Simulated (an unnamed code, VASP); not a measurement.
**Two plane-wave programs on C**

```
C
1.0
     2.46981    0.00000    0.00000
    -1.23491    2.13892    0.00000
     0.00000    0.00000    2.41019
C
2
Direct
  0.33333 0.66667 0.50000
  0.66667 0.33333 0.50000
```

Change from the starting cell: the structure that the rattled cell fell into.

Alike in both runs: task single point; functional PBE; k mesh 6 × 6 × 8; occupations gaussian, width 0.1 eV; no spin polarisation.

|  | VASP | unnamed code |
| --- | --- | --- |
| version | VASP 6.6.1 | unnamed code |
| potentials or method | VASP PAW PBE potentials, release 64 (C) | scalar-relativistic, plane waves, PAW |
| plane-wave cutoff (eV) | 520 | 420 |
| valence electrons in the cell | 8 | 8 |

The unnamed code gave:

```
gap on the k mesh at the Fermi level (eV)                     : none
pressure (GPa)                                                : 23.4
traceless stress, the component that is largest in VASP (GPa) : 52.35
```

**Question.** Which values does VASP return?

**Answer.** gap on the k mesh at the Fermi level (eV): none; pressure (GPa): 24.1; traceless stress, the component that is largest in VASP (GPa): 51.66.

A gap of «none» marks a metal or a gap that the smearing closes. With one functional, cell and mesh, what is left measures potentials, basis and numerics.

The k mesh is coarse, so the values compare programs but aren't converged.

Time and hardware:

|  | VASP | unnamed code |
| --- | --- | --- |
| wall time | not given | 1.1 s |
| run on | 1 core | 1 thread |
| processor | Intel Xeon 6975P-C (Granite Rapids) | Intel Xeon at 2.5 GHz (Skylake/Cascade Lake) |
| launch command | `mpirun -np 1 vasp_std > vasp.out` | `dft run input.yaml --threads 1 --pin off --max-ram 2560MiB --backend cpu --events-out ev --progress --plain --runs-dir out` |

Each time is that of a single run on a host shared with other jobs, which can slow it. A time includes anything else that the run computed. The unnamed code was a development build. These times show the scale of the cost.
